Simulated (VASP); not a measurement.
# Ta4In (P1) in VASP: single point with PBE

Aim: the single point of Ta4In with PBE.

Everything below comes from runs of VASP 6.6.1. Logs are shortened: lines on timing, memory, paths and dates and some standing lists are left out, and cuts for length are marked.

### 1 The cell of the first run

The typed cell holds 10 atoms: a = 5.509 Å, b = 5.509 Å, c = 6.995 Å, α = 71.50°, β = 71.48°, γ = 84.22°.

### 2 Single point, PBE

INCAR reads:

```
SYSTEM = Ta4In
PREC = Accurate
ENCUT = 520
EDIFF = 1E-6
ISMEAR = 0
SIGMA = 0.2
LREAL = .False.
LASPH = .True.
NELM = 60
ALGO = Fast
ISIF = 2
LWAVE = .False.
LCHARG = .False.
GGA = PE
NBANDS = 68
```

KPOINTS reads:

```
regular mesh
0
Gamma
  4 4 4
  0 0 0
```

POSCAR reads:

```
Ta4In
1.0
   -3.6938882487      3.6933690306     -1.7493660191
    3.6944058752      3.6944084427     -1.7482758436
   -0.0010205442      0.0003397668     -6.9949619294
Ta In
8 2
Direct
    0.7872350839      0.4076985990      0.7015844516
    0.7869686242      0.4077219943      0.2015098533
    0.4077820141      0.2132133282      0.5946565426
    0.4077813482      0.2132367650      0.0945003884
    0.2129338418      0.5924195035      0.7985199852
    0.2128754199      0.5921845693      0.2983744019
    0.5924114773      0.7868944679      0.9053319644
    0.5920502869      0.7865742481      0.4055119445
   -0.0000439312     -0.0000401479      1.0001398869
    0.0000058347      1.0000966725      0.4998705811
```

Potentials or basis: VASP PAW PBE potentials, release 64 (Ta_pv, In_d).

Started as:

```
cat potpaw_PBE.64/Ta_pv/POTCAR potpaw_PBE.64/In_d/POTCAR > POTCAR
mpirun -np 1 vasp_std > vasp.out
```

OUTCAR:

```text
SYSTEM = Ta4In
   PREC = Accurate
   ENCUT = 520
   EDIFF = 1E-6
   ISMEAR = 0
   LREAL = .False.
   LASPH = .True.
   NELM = 60
   ISIF = 2
   GGA = PE

 ion  position               nearest neighbor table
   1  0.787  0.408  0.702-   4 2.83   7 2.83   8 2.83   3 2.83   9 2.97  10 2.97   5 2.99   6 2.99
                             5 3.15  10 3.29   3 3.40   7 3.40   2 3.50   2 3.50
   2  0.787  0.408  0.202-   3 2.83   8 2.83   7 2.83   4 2.83  10 2.97   9 2.97   6 2.99   5 2.99
                             6 3.15   9 3.29   4 3.40   8 3.40   1 3.50   1 3.50
   3  0.408  0.213  0.595-   2 2.83   5 2.83   6 2.83   1 2.83  10 2.97   9 2.97   8 2.99   7 2.99
                             8 3.15  10 3.29   1 3.40   5 3.40   4 3.50   4 3.50
   4  0.408  0.213  0.095-   1 2.83   6 2.83   5 2.83   2 2.83   9 2.97  10 2.97   7 2.99   8 2.99
                             7 3.15   9 3.29   2 3.40   6 3.40   3 3.50   3 3.50
   5  0.213  0.592  0.799-   8 2.83   3 2.83   4 2.83   7 2.83  10 2.97   9 2.97   1 2.99   2 2.99
                             1 3.15   9 3.29   7 3.40   3 3.40   6 3.50   6 3.50
   6  0.213  0.592  0.298-   7 2.83   4 2.83   3 2.83   8 2.83   9 2.97  10 2.97   2 2.99   1 2.99
                             2 3.15  10 3.29   8 3.40   4 3.40   5 3.50   5 3.50
   7  0.592  0.787  0.905-   6 2.83   1 2.83   2 2.83   5 2.83   9 2.97  10 2.97   4 2.99   3 2.99
                             4 3.15   9 3.29   5 3.40   1 3.40   8 3.50   8 3.50
   8  0.592  0.787  0.406-   5 2.83   2 2.83   1 2.83   6 2.83  10 2.97   9 2.97   3 2.99   4 2.99
                             3 3.15  10 3.29   6 3.40   2 3.40   7 3.50   7 3.50
   9  1.000  1.000  0.000-   6 2.97   7 2.97   1 2.97   4 2.97   5 2.97   2 2.97   8 2.97   3 2.97
                             4 3.29   2 3.29   7 3.29   5 3.29  10 3.50  10 3.50
  10  0.000  0.000  0.500-   2 2.97   5 2.97   3 2.97   7 2.97   4 2.97   1 2.97   8 2.97   6 2.97
                             6 3.29   8 3.29   3 3.29   1 3.29   9 3.50   9 3.50

  LATTYP: Found a triclinic cell.
 ALAT       =     5.5087264099
 B/A-ratio  =     1.3411982603
 C/A-ratio  =     1.2697965903
 COS(alpha) =     0.0002934446
 COS(beta)  =     0.3176930916
 COS(gamma) =     0.6705046552

  Lattice vectors:

 A1 = (   3.6938882487,  -3.6933690306,   1.7493660191)
 A2 = (   7.3882941239,   0.0010394121,   0.0010901755)
 A3 = (   0.0010205442,  -0.0003397668,   6.9949619294)

Analysis of symmetry for initial positions (statically):
=====================================================================
 Subroutine PRICEL returns:
 Original cell was already a primitive cell.

 Routine SETGRP: Setting up the symmetry group for a
 triclinic supercell.

 Subroutine GETGRP returns: Found  1 space group operations
 (whereof  1 operations were pure point group operations)
 out of a pool of  2 trial point group operations.

The static configuration has the point symmetry C_1 .

Analysis of symmetry for dynamics (positions and initial velocities):
=====================================================================
 Subroutine PRICEL returns:
 Original cell was already a primitive cell.

 Routine SETGRP: Setting up the symmetry group for a
 triclinic supercell.

 Subroutine GETGRP returns: Found  1 space group operations
 (whereof  1 operations were pure point group operations)
 out of a pool of  2 trial point group operations.

The dynamic configuration has the point symmetry C_1 .

 Subroutine INISYM returns: Found  1 space group operations
 (whereof  1 operations are pure point group operations),
 and found     1 'primitive' translations

----------------------------------------------------------------------------------------

                                     Primitive cell

  volume of cell :     190.8989

  direct lattice vectors                    reciprocal lattice vectors
    -3.693888249  3.693369031 -1.749366019    -0.135368290  0.135380654  0.000026326
     3.694405875  3.694408443 -1.748275844     0.135330202  0.135342989 -0.000013170
    -0.001020544  0.000339767 -6.994961929     0.000030617 -0.067684027 -0.142963327

  length of vectors
     5.508726410  5.509424374  6.994962012     0.191448417  0.191394850  0.158175982

  position of ions in fractional coordinates (direct lattice)
     0.787235084  0.407698599  0.701584452
     0.786968624  0.407721994  0.201509853
     0.407782014  0.213213328  0.594656543
     0.407781348  0.213236765  0.094500388
     0.212933842  0.592419503  0.798519985
     0.212875420  0.592184569  0.298374402
     0.592411477  0.786894468  0.905331964
     0.592050287  0.786574248  0.405511944
     0.999956069  0.999959852  0.000139887
     0.000005835  0.000096672  0.499870581

  ion indices of the primitive-cell ions
   primitive index   ion index
                 1           1
                 2           2
                 3           3
                 4           4
                 5           5
                 6           6
                 7           7
                 8           8
                 9           9
                10          10

----------------------------------------------------------------------------------------

 KPOINTS: regular mesh

Automatic generation of k-mesh.
 Grid dimensions read from file:
 generate k-points for:    4    4    4

 Generating k-lattice:

  Cartesian coordinates                     Fractional coordinates (reciprocal lattice)
    -0.033842073  0.033845164  0.000006581     0.250000000 -0.000000000  0.000000000
     0.033832551  0.033835747 -0.000003293     0.000000000  0.250000000  0.000000000
     0.000007654 -0.016921007 -0.035740832     0.000000000  0.000000000  0.250000000

  Length of vectors
     0.047862104  0.047848712  0.039543996

  Shift w.r.t. Gamma in fractional coordinates (k-lattice)
     0.000000000  0.000000000  0.000000000

 Subroutine IBZKPT returns following result:
 ===========================================

 Found     36 irreducible k-points:

 Following reciprocal coordinates:
            Coordinates               Weight
  0.000000  0.000000  0.000000      1.000000
  0.250000  0.000000  0.000000      2.000000
  0.500000  0.000000  0.000000      1.000000
  0.000000  0.250000 -0.000000      2.000000
  0.250000  0.250000  0.000000      2.000000
  0.500000  0.250000  0.000000      2.000000
[... 16 lines left out ...]
  0.000000 -0.250000  0.250000      2.000000
  0.250000 -0.250000  0.250000      2.000000
 [... further k-points ...]
   k-points           NKPTS =     36   k-points in BZ     NKDIM =     36   number of bands    NBANDS=     68
   number of dos      NEDOS =    301   number of ions     NIONS =     10
   total plane-waves  NPLWV =  95256
   dimension x,y,z NGX =    42 NGY =   42 NGZ =   54
   dimension x,y,z NGXF=    84 NGYF=   84 NGZF=  108
   ions per type =               8   2
   NGX,Y,Z   is equivalent  to a cutoff of  12.68, 12.67, 12.83 a.u.
   NGXF,Y,Z  is equivalent  to a cutoff of  25.35, 25.35, 25.67 a.u.
 SYSTEM =  Ta4In
   PREC   = accura    normal or accurate (medium, high low for compatibility)
   ISTART =      0    job   : 0-new  1-cont  2-samecut
   ICHARG =      2    charge: 1-file 2-atom 10-const
   ISPIN  =      1    spin polarized calculation?
   LNONCOLLINEAR =      F non collinear calculations
   LSORBIT =      F    spin-orbit coupling
   LASPH  =      T    aspherical Exc in radial PAW
   ENCUT  =  520.0 eV  38.22 Ry    6.18 a.u.  10.24 10.24 13.01*2*pi/ulx,y,z
   NELM   =     60;   NELMIN=  2; NELMDL= -5     # of ELM steps
   EDIFF  = 0.1E-05   stopping-criterion for ELM
   LREAL  =      F    real-space projection
   EDIFFG = 0.1E-04   stopping-criterion for IOM
   NSW    =      0    number of steps for IOM
   IBRION =     -1    ionic relax: 0-MD 1-quasi-New 2-CG
   NFREE  =      0    steps in history (QN), initial steepest desc. (CG)
   ISIF   =      2    stress and relaxation
   ISYM   =      2    0-nonsym 1-usesym 2-fastsym
   POTIM  = 0.5000    time-step for ionic-motion
   TEBEG  =    0.0;   TEEND  =   0.0 temperature during run
   PSTRESS=    0.0 pullay stress
   NELECT =     114.0000    total number of electrons
   NUPDOWN=      -1.0000    fix difference up-down
   EMIN   =  10.00;   EMAX   =-10.00  energy-range for DOS
   EFERMI =   0.00;   METHOD = LEGACY
   ISMEAR =     0;   SIGMA  =   0.20  broadening in eV -4-tet -1-fermi 0-gaus
   EFERMI_NEDOS =   21; number of points for ismear=-14 and -15
   IALGO  =     68    algorithm
   IMIX   =      4    mixing-type and parameters
     AMIX     =   0.40;   BMIX     =  1.00
     AMIX_MAG =   1.60;   BMIX_MAG =  1.00
  volume/ion in A,a.u.               =      19.09       128.82
  Fermi-wavevector in a.u.,A,eV,Ry     =   1.378612  2.605199 25.858833  1.900571
  Thomas-Fermi vector in A             =   2.503657
   LORBIT       =      0    0 simple, 1 ext, 2 COOP (PROOUT), +10 PAW based schemes
   GGA     = PE    functional components
   LHFCALC =     F    Hartree Fock is set to
   AEXX    =    0.0000 exact exchange contribution
   IVDW    =     0    specifies the selected vdW correction
   LEPSILON=     F    determine dielectric tensor
   LRPA    =     F    only Hartree local field effects (RPA)
 non-spin polarized calculation
 RMM-DIIS sequential band-by-band and
 Gauss-broadening in eV      SIGMA  =   0.20
  energy-cutoff  :      520.00
  volume of cell :      190.90
 maximum number of plane-waves:      5164
 NGX is ok and might be reduce to    42

 number of electron     114.0000017 magnetization

 Free energy of the ion-electron system (eV)
  ---------------------------------------------------
  ext. energy  EPLUGINS =         0.00000000
  ---------------------------------------------------
  free energy    TOTEN  =       -98.74184227 eV

  energy without entropy =      -98.58031825  energy(sigma->0) =      -98.66108026

 E-fermi :   6.4466     XC(G=0): -12.2239

 val. band max:        6.4435610707   @ k =   0.5000  -0.2500   0.2500
 cond. band min:       6.4686532932   @ k =   0.0000   0.0000   0.0000
 fundamental gap:      0.0250922225
 Fermi energy:         6.4465965319

 k-point     1 :       0.0000    0.0000    0.0000
  band No.  band energies     occupation
      1     -28.0855      2.00000
      2     -28.0451      2.00000
      3     -28.0191      2.00000
      4     -27.9994      2.00000
      5     -27.9882      2.00000
      6     -27.9064      2.00000
[... 60 lines left out ...]
     67       9.1343      0.00000
     68       9.2864      0.00000

 k-point     2 :       0.2500    0.0000    0.0000
  band No.  band energies     occupation
      1     -28.0783      2.00000
      2     -28.0562      2.00000
      3     -28.0144      2.00000
      4     -27.9925      2.00000
      5     -27.9693      2.00000
      6     -27.9263      2.00000
[... 60 lines left out ...]
     67       9.2255      0.00000
     68       9.6174      0.00000

 k-point     3 :       0.5000    0.0000    0.0000
  band No.  band energies     occupation
      1     -28.0865      2.00000
      2     -28.0776      2.00000
      3     -28.0209      2.00000
      4     -27.9856      2.00000
      5     -27.9062      2.00000
      6     -27.9027      2.00000
[... 1480 lines left out ...]
     67       9.0455      0.00000
     68       9.4795      0.00000

 k-point    24 :       0.2500   -0.2500    0.2500
  band No.  band energies     occupation
      1     -28.0501      2.00000
      2     -28.0175      2.00000
      3     -28.0168      2.00000
      4     -27.9672      2.00000
      5     -27.9505      2.00000
      6     -27.9089      2.00000
[... 60 lines left out ...]
     67       9.2757      0.00000
     68       9.6432      0.00000

 [... further k-points ...]

------------------------ aborting loop because EDIFF is reached ----------------------------------------

  FORCE on cell =-STRESS in cart. coord.  units (eV):
  Direction    XX          YY          ZZ          XY          YZ          ZX
  --------------------------------------------------------------------------------------
  -------------------------------------------------------------------------------------
  Total        0.0494390      0.0803250     -0.0218034     -0.0242572      0.0212862      0.0016129
  in kB        0.4149321      0.6741526     -0.1829921     -0.2035860      0.1786507      0.0135364
  external PRESSURE =       0.3020308 kB  Pullay stress =       0.0000000 kB

 VOLUME and BASIS-vectors are now :
 -----------------------------------------------------------------------------
  energy-cutoff  :      520.00
  volume of cell :      190.90
      direct lattice vectors                 reciprocal lattice vectors
    -3.693888249  3.693369031 -1.749366019    -0.135368290  0.135380654  0.000026326
     3.694405875  3.694408443 -1.748275844     0.135330202  0.135342989 -0.000013170
    -0.001020544  0.000339767 -6.994961929     0.000030617 -0.067684027 -0.142963327

 POSITION                                       TOTAL-FORCE (eV/Angst)
 -----------------------------------------------------------------------------------
     -1.40247      4.41399     -6.99749         0.021614     -0.013397      0.008567
     -1.40089      4.41293     -3.49906         0.015590     -0.008394      0.001852
     -0.71921      2.29399     -5.24572         0.009251      0.009746     -0.002344
     -0.71861      2.29390     -1.74718         0.002592      0.011999     -0.007833
      1.40127      2.97535     -6.99383        -0.020050      0.008375      0.000551
      1.40113      2.97410     -3.49482        -0.017619      0.012512     -0.010817
      0.71788      5.09541     -8.74482        -0.003887     -0.019562      0.005074
      0.71854      5.09272     -5.24740        -0.004912     -0.000775      0.003957
      0.00053      7.38747     -3.49847         0.001514      0.001943      0.001638
     -0.00017      0.00055     -3.49675        -0.004093     -0.002447     -0.000647
 -----------------------------------------------------------------------------------
    total drift:                                0.000116     -0.000093      0.000013

  FREE ENERGIE OF THE ION-ELECTRON SYSTEM (eV)
  ---------------------------------------------------
  free  energy   TOTEN  =       -98.7418422652 eV

  energy  without entropy=      -98.5803182475  energy(sigma->0) =      -98.66108026
```

It took 8.7 min on 1 thread of Intel Xeon 8481C, shared host; peak memory 0.52 GiB.

Results:

| Property | Result |
| --- | --- |
| Free energy | -98.7418 eV |
| Pressure | 0.0 GPa |
| Largest force | 0.027 eV/Å |
| Band gap on the k mesh | zero (bands 57 and 58 overlap by 0.68 eV) |

Forces on the atoms (eV/Å):
```
Ta   0.022 -0.013  0.009
Ta   0.016 -0.008  0.002
Ta   0.009  0.010 -0.002
Ta   0.003  0.012 -0.008
Ta  -0.020  0.008  0.001
Ta  -0.018  0.013 -0.011
Ta  -0.004 -0.020  0.005
Ta  -0.005 -0.001  0.004
In   0.002  0.002  0.002
In  -0.004 -0.002 -0.001
```

Caveat: spin-orbit coupling is left out, which moves the levels of the heavy elements.

The gap in the log of VASP goes by the Fermi energy; the results here count the filled bands.